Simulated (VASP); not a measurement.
Here is a VASP 6.6.1 calculation.

INCAR

```
PREC = Accurate
ENCUT = 500
EDIFF = 1E-6
ISMEAR = 0
SIGMA = 0.1
LREAL = F
LASPH = T
NELM = 120
ALGO = Normal
ISIF = 2
LWAVE = F
LCHARG = F
GGA = PS
NBANDS = 13
GGA_COMPAT = F
```

KPOINTS

```
regular mesh
0
Gamma
  9 9 9
```

File POSCAR:

```
W
1.0
    1.4798492315      0.8543913522      2.1203948015
   -1.4798492315      0.8543913522      2.1203948015
    0.0000000000     -1.7087827043      2.1203948016
W
1
Direct
    0.0000000000      0.0000000000      0.0000000000
```

Potentials or basis: VASP PAW PBE potentials, release 64 (W_sv).

Run with:

```sh
$ cat potpaw_PBE.64/W_sv/POTCAR > POTCAR
$ mpirun -np 1 vasp_std > vasp.out
```

Problem. What does it give for the band gap on the k mesh?

Solution. Zero (band 7 reaches 13.27 eV, above the bottom of band 8 at 10.28 eV).

Problem. Estimate the pressure.

Solution. 0.5 GPa.

Stress tensor (GPa, compression positive):
```
0.41 0.00 0.00
0.00 0.41 0.00
0.00 0.00 0.81
```

Caveat: the PAW data sets were made with another functional, which shifts forces and pressure a little; spin-orbit coupling is left out, which moves the levels of the heavy elements.

The PBEsol single point behind this took 11 s (wall time) on one MPI rank of Intel Xeon 8259CL. The host was shared with other jobs.
